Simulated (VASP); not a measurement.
# GaN (F-43m) in VASP: a series of runs

GaN is run at these levels: PBEsol; tasks: elastic constants.

All numbers are computed with VASP 6.6.1; they aren't measurements. Logs are shortened: lines on timing, memory, paths and dates and some standing lists are left out, and cuts for length are marked.

## (1) The cell of the first run

It takes space group F-43m (No. 216, cubic). Conventional cell: a = 4.396 Å, b = 4.396 Å, c = 4.396 Å, α = 90.00°, β = 90.00°, γ = 90.00°. Ga (site symmetry -43m) has 4 N at 1.90 Å within 2.5 Å. Within 2.5 Å of N (site symmetry -43m) lie 4 Ga at 1.90 Å.

## (2) Elastic constants, PBEsol

Input file INCAR:

```
ALGO = Normal
EDIFF = 1E-8
ENCUT = 600
GGA = PS
IBRION = 6
ISIF = 3
ISMEAR = 0
LASPH = True
LCHARG = False
LREAL = False
LWAVE = False
NBANDS = 16
NELM = 80
NFREE = 2
NSW = 1
POTIM = 0.015
PREC = Accurate
SIGMA = 0.01
```

Input file KPOINTS:

```
k-points
0
Gamma
  10 10 10
```

Input file POSCAR:

```
GaN
1.0
    0.0000000000      2.1982346468      2.1982346468
    2.1982346468      0.0000000000      2.1982346468
    2.1982346468      2.1982346468      0.0000000000
Ga N
1 1
Direct
    0.0000000000      0.0000000000      0.0000000000
    0.2500000000      0.2500000000      0.2500000000
```

Potentials or basis: VASP PAW PBE potentials, release 64 (Ga_d, N).

Launch:

```
$ cat potpaw_PBE.64/Ga_d/POTCAR potpaw_PBE.64/N/POTCAR > POTCAR
$ mpirun -np 1 vasp_std > vasp.out
```

OUTCAR:

```text
EDIFF = 1E-8
   ENCUT = 600
   GGA = PS
   IBRION = 6
   ISIF = 3
   ISMEAR = 0
   LASPH = True
   LREAL = False
   NELM = 80
   NFREE = 2
   NSW = 1
   POTIM = 0.015
   PREC = Accurate

 ion  position               nearest neighbor table
   1  0.000  0.000  0.000-   2 1.90   2 1.90   2 1.90   2 1.90
   2  0.250  0.250  0.250-   1 1.90   1 1.90   1 1.90   1 1.90

  LATTYP: Found a face centered cubic cell.
 ALAT       =     4.3964692936

  Lattice vectors:

 A1 = (   0.0000000000,   2.1982346468,   2.1982346468)
 A2 = (   2.1982346468,   0.0000000000,   2.1982346468)
 A3 = (   2.1982346468,   2.1982346468,   0.0000000000)

Analysis of symmetry for initial positions (statically):
=====================================================================
 Subroutine PRICEL returns:
 Original cell was already a primitive cell.

 Routine SETGRP: Setting up the symmetry group for a
 face centered cubic supercell.

 Subroutine GETGRP returns: Found 24 space group operations
 (whereof 24 operations were pure point group operations)
 out of a pool of 48 trial point group operations.

The static configuration has the point symmetry T_d .

Analysis of symmetry for dynamics (positions and initial velocities):
=====================================================================
 Subroutine PRICEL returns:
 Original cell was already a primitive cell.

 Routine SETGRP: Setting up the symmetry group for a
 face centered cubic supercell.

 Subroutine GETGRP returns: Found 24 space group operations
 (whereof 24 operations were pure point group operations)
 out of a pool of 48 trial point group operations.

The dynamic configuration has the point symmetry T_d .

 Subroutine INISYM returns: Found 24 space group operations
[... 348 lines left out ...]
      1     -10.6100      2.00000
      2      -7.5084      2.00000
      3      -7.5008      2.00000
      4      -7.4942      2.00000
      5      -7.0918      2.00000
      6      -7.0917      2.00000
[... 433 lines left out ...]
      3      -7.2177      2.00000
      4      -7.2154      2.00000
      5      -7.0161      2.00000
      6      -6.2667      2.00000
[... 8 lines left out ...]
     15      29.1237      0.00000
     16      29.4366      0.00000

 [... further k-points ...]

------------------------ aborting loop because EDIFF is reached ----------------------------------------

  FORCE on cell =-STRESS in cart. coord.  units (eV):
  Direction    XX          YY          ZZ          XY          YZ          ZX
  --------------------------------------------------------------------------------------
  -------------------------------------------------------------------------------------
  Total        1.9250770      1.9309384      1.9309384      0.0000000      0.1840992      0.0000000
  in kB      145.1799201    145.6219545    145.6219545      0.0000000     13.8838658      0.0000000
  external PRESSURE =     145.4746097 kB  Pullay stress =       0.0000000 kB
[... 17 lines left out ...]
  FREE ENERGIE OF THE ION-ELECTRON SYSTEM (eV)
  ---------------------------------------------------
  free  energy   TOTEN  =       -13.0578023869 eV

  energy  without entropy=      -13.0578023869  energy(sigma->0) =      -13.05780239

 INTERNAL STRAIN TENSORS FROM STRAINED CELLS
 ============================================

 INTERNAL STRAIN TENSOR FOR ION    1 for displacements in x,y,z  (eV/Angst):
          X           Y           Z          XY          YZ          ZX
  --------------------------------------------------------------------------------
  x     0.00000    -0.00000    -0.00000     0.00000    12.27751    -0.00000
  y     0.00000     0.00000    -0.00000     0.00000     0.00000    12.27744
  z     0.00000    -0.00000    -0.00000    12.27650     0.00000    -0.00000

 INTERNAL STRAIN TENSORS FROM DISPLACED ATOMS
 ============================================

 INTERNAL STRAIN TENSOR FOR ION    1 for displacements in x,y,z  (eV/Angst):
          X           Y           Z          XY          YZ          ZX
  --------------------------------------------------------------------------------
  x     0.00000     0.00000     0.00000     0.00000    12.26664     0.00000
  y    -0.00000    -0.00000    -0.00000     0.00000     0.00000    12.26664
  z     0.00000     0.00000     0.00000    12.26664     0.00000     0.00000

 INTERNAL STRAIN TENSOR FOR ION    2 for displacements in x,y,z  (eV/Angst):
          X           Y           Z          XY          YZ          ZX
  --------------------------------------------------------------------------------
  x    -0.00000     0.00000     0.00000     0.00000   -12.26907     0.00000
  y    -0.00000     0.00000    -0.00000     0.00000     0.00000   -12.26907
  z     0.00000     0.00000    -0.00000   -12.26907     0.00000     0.00000

 Eigenvectors and eigenvalues of the dynamical matrix
 ----------------------------------------------------

   1 f  =   17.675026 THz   111.055461 2PiTHz  589.575389 cm-1    73.097999 meV
             X         Y         Z           dx          dy          dz
      0.000000  0.000000  0.000000     0.000000    0.408869    0.000000
      1.099117  1.099117  1.099117     0.000000   -0.912593    0.000000
[... 21 lines left out ...]
   6 f/i=    0.001288 THz     0.008094 2PiTHz    0.042969 cm-1     0.005328 meV
             X         Y         Z           dx          dy          dz
      0.000000  0.000000  0.000000     0.000000    0.000000    0.912593
      1.099117  1.099117  1.099117     0.000000    0.000000    0.408869

--------------------------------------------------------------------------------------------------------

 ELASTIC MODULI CONTR FROM IONIC RELAXATION (kBar)
 Direction    XX          YY          ZZ          XY          YZ          ZX
 --------------------------------------------------------------------------------
 XX          -0.0000      0.0000     -0.0000     -0.0000     -0.0000     -0.0000
 YY           0.0000     -0.0000     -0.0000     -0.0000      0.0000      0.0000
 ZZ          -0.0000     -0.0000     -0.0000     -0.0000      0.0000     -0.0000
 XY          -0.0000     -0.0000     -0.0000   -761.6373      0.0000      0.0000
 YZ          -0.0000      0.0000      0.0000      0.0000   -761.6373      0.0000
 ZX          -0.0000      0.0000     -0.0000      0.0000      0.0000   -761.6373
 --------------------------------------------------------------------------------

 TOTAL ELASTIC MODULI (kBar)
 Direction    XX          YY          ZZ          XY          YZ          ZX
 --------------------------------------------------------------------------------
 XX        3110.3297   1958.3089   1958.3089     -0.0000     -0.0000     -0.0000
 YY        1958.3089   3110.3297   1958.3089     -0.0000      0.0000      0.0000
 ZZ        1958.3089   1958.3089   3110.3297     -0.0000      0.0000     -0.0000
 XY          -0.0000     -0.0000     -0.0000   1610.0681     -0.0000     -0.0000
 YZ          -0.0000      0.0000      0.0000     -0.0000   1610.0681     -0.0000
 ZX          -0.0000      0.0000     -0.0000     -0.0000     -0.0000   1610.0681
 --------------------------------------------------------------------------------
```

OSZICAR:

```text
N       E                     dE             d eps       ncg     rms          rms(c)
DAV:   1     0.875381329535E+02    0.87538E+02   -0.99277E+03  1664   0.222E+03
DAV:   2    -0.880140499444E+01   -0.96340E+02   -0.89361E+02  1704   0.356E+02
DAV:   3    -0.149351934529E+02   -0.61338E+01   -0.61101E+01  1720   0.770E+01
[... 193 lines left out ...]
DAV:   3    -0.130577940326E+02    0.49088E-03   -0.11143E-03  6688   0.430E-01    0.287E-02
DAV:   4    -0.130578054903E+02   -0.11458E-04   -0.16397E-04  6408   0.124E-01    0.214E-02
DAV:   5    -0.130578026676E+02    0.28227E-05   -0.33750E-06  7704   0.246E-02    0.879E-03
DAV:   6    -0.130578023622E+02    0.30536E-06   -0.15526E-06  6224   0.186E-02    0.171E-03
DAV:   7    -0.130578023852E+02   -0.22982E-07   -0.15558E-07  6664   0.445E-03    0.670E-04
DAV:   8    -0.130578023869E+02   -0.17458E-08   -0.39040E-09  3712   0.105E-03
  17 F= -.13057802E+02 E0= -.13057802E+02  d E =-.115262-112
```

stdout:

```text
POSCAR found type information on POSCAR GaN
 POSCAR found :  2 types and       2 ions
 scaLAPACK will be used
 -----------------------------------------------------------------------------
|                                                                             |
|                                                                             |
|     You enforced a specific xc type in the INCAR file but a different       |
|     I HOPE YOU KNOW WHAT YOU ARE DOING!                                     |
[... 32 lines left out ...]
 Finite differences progress:
 bond charge predicted
 Finite differences progress:
 bond charge predicted
 Finite differences progress:
 bond charge predicted
 Finite differences progress:
 bond charge predicted
 Finite differences progress:
 bond charge predicted
 Finite differences progress:
 bond charge predicted
 Finite differences progress:
```

It took 15 min on 1 thread of Intel Xeon Platinum 8488C (Sapphire Rapids), shared host; peak memory 0.34 GiB.

What came out:

| Item | Value |
| --- | --- |
| Elastic constants C11, C12, C44 | 326, 210, 161 GPa |
| Voigt bulk modulus | 249 GPa |
| Highest phonon frequency at Γ, LO-TO splitting left out | 590 cm⁻¹ |

Phonon frequencies in cm⁻¹ (negative: imaginary):
```
              q point        frequencies
(0.000, 0.000, 0.000)  0 0 0 590 590 590
```

Elastic tensor in Voigt notation (GPa, in the Cartesian axes of the cell as first typed):
```
326 210 210   0   0   0
210 326 210   0   0   0
210 210 326   0   0   0
  0   0   0 161   0   0
  0   0   0   0 161   0
  0   0   0   0   0 161
```

Clamped-ion elastic tensor (GPa):
```
326 210 210   0   0   0
210 326 210   0   0   0
210 210 326   0   0   0
  0   0   0 237   0   0
  0   0   0   0 237   0
  0   0   0   0   0 237
```

Note on the elastic constants: the cell is under a pressure of 14.5 GPa, the mean of the first three numbers on the first "in kB" line of OUTCAR. That line isn't among those quoted here. By the convention of its IBRION = 6 tables, VASP leaves the pressure out of the nine constants of the upper-left block (C11, C12, …, C33). The slopes of stress against strain, which give the moduli and decide stability, include it. So 14.5 GPa was added to those nine, and the others, such as C44, are unchanged. That makes C11 326 GPa in place of 311, and the Voigt bulk modulus 249 GPa in place of 234. The table in the OUTCAR excerpt is as VASP printed it.

Caveat: the cell is under stress, which shifts elastic constants; the PAW data sets were made with another functional, which shifts forces and pressure a little.

## (3) Elastic constants, PBEsol

This run uses another cell than the first one, of 10.84 Å³/atom, 1.021 times its volume.

Input file INCAR:

```
ALGO = Normal
EDIFF = 1E-8
ENCUT = 600
GGA = PS
IBRION = 6
ISIF = 3
ISMEAR = 0
LASPH = T
LCHARG = F
LREAL = F
LWAVE = F
NBANDS = 16
NELM = 100
NFREE = 2
NSW = 1
POTIM = 0.015
PREC = Accurate
SIGMA = 0.01
```

KPOINTS is that of step 2.

Input file POSCAR:

```
GaN
1.0
    0.0000000000      2.2134802006      2.2134802006
    2.2134802006      0.0000000000      2.2134802006
    2.2134802006      2.2134802006      0.0000000000
Ga N
1 1
Direct
    0.0000000000      0.0000000000      0.0000000000
    0.2500000000      0.2500000000      0.2500000000
```

Potentials or basis: VASP PAW PBE potentials, release 64 (Ga_d, N).

Launch:

```
$ cat potpaw_PBE.64/Ga_d/POTCAR potpaw_PBE.64/N/POTCAR > POTCAR
$ mpirun -np 1 vasp_std > vasp.out
```

Wall time 10 min (1 thread of Intel Xeon Platinum 8488C (Sapphire Rapids), shared host); peak memory 0.35 GiB.

It converged, with:

| Quantity | Value |
| --- | --- |
| Elastic constants C11, C12, C44 | 307, 189, 159 GPa |
| Voigt bulk modulus | 228 GPa |
| Highest phonon frequency at Γ, LO-TO splitting left out | 572 cm⁻¹ |

Phonon frequencies in cm⁻¹ (negative: imaginary):
```csv
q point,frequencies
"(0.000, 0.000, 0.000)",0 0 0 572 572 572
```

Elastic tensor in Voigt notation (GPa, in the Cartesian axes of the cell as first typed):
```
307 189 189   0   0   0
189 307 189   0   0   0
189 189 307   0   0   0
  0   0   0 159   0   0
  0   0   0   0 159   0
  0   0   0   0   0 159
```

Clamped-ion elastic tensor (GPa):
```
307 189 189   0   0   0
189 307 189   0   0   0
189 189 307   0   0   0
  0   0   0 222   0   0
  0   0   0   0 222   0
  0   0   0   0   0 222
```

Note on the elastic constants: here the cell is under a pressure of 9.6 GPa, so 9.6 GPa was added to the nine constants of the upper-left block (C11, C12, …, C33). That makes C11 307 GPa in place of 297, and the Voigt bulk modulus 228 GPa in place of 219.

Caveat: the cell is under stress, which shifts elastic constants; the PAW data sets were made with another functional, which shifts forces and pressure a little.
